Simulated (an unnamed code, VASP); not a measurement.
**Two plane-wave programs on LiSi16**

```xyz
17
Lattice="0.0000 5.4701 -5.4701 5.4701 5.4701 0.0000 5.4701 0.0000 -5.4701" Properties=species:S:1:pos:R:3 pbc="T T T"
Si    1.2655    1.4127   -1.4596
Si    4.1029    4.0954   -1.4159
Si    1.5398    4.0667   -4.0742
Si    4.1026    6.8376   -4.1026
Si    4.1309    1.3266   -4.0880
Si    6.8376    4.1026   -4.1026
Si    4.1026    4.1026   -6.8376
Si    6.8376    6.8376   -6.8376
Si    5.3628    5.3370   -2.7739
Si    2.7350    2.7350   -2.7350
Si    5.4628    8.2659   -5.5249
Si    2.6733    5.5427   -5.4400
Si    8.2135    5.5085   -5.4385
Si    5.4008    2.6022   -5.5710
Si    8.2051    8.2051   -8.2051
Si    5.5359    5.3972   -8.1246
Li   -0.0317   -0.0024    0.0129
```

Alike in both runs: task relaxation of the atoms; functional PBE; k mesh 2 × 2 × 2; occupations gaussian, width 0.01 eV; collinear spin.

```csv
,VASP,unnamed code
version,VASP 6.6.1,unnamed code
potentials or method,"VASP PAW PBE potentials, release 64 (Si, Li_sv)","scalar-relativistic, plane waves, PAW"
plane-wave cutoff (eV),520,420
valence electrons in the cell,67,67
```

|  | VASP | unnamed code | unnamed code less VASP |
| --- | --- | --- | --- |
| gap on the k mesh at the Fermi level, each at its own relaxed structure (eV) | none | none | - |
| net moment per atom (μB) | 0.00 | 0.00 | 0.000 |

A gap of «none» marks a metal or a gap that the smearing closes. The unnamed code's warnings: filled band counts differ across k points, seeded moment not kept.

The k mesh is coarse, so the values compare programs but aren't converged. Noted on VASP's run: the cutoff is under 1.25 times that of the potentials, so the pressure is a little rough.

Time and hardware:

- unnamed code: 52 s of wall time on 4 threads of an Arm Neoverse V1, started by `dft run input.yaml --threads 4 --pin off --max-ram 8192MiB --backend cpu --events-out ev --progress --plain --runs-dir out`.

Each time is that of a single run on a host shared with other jobs, which can slow it. The unnamed code's time covers its whole relaxation, of 8 steps. The unnamed code was a development build.
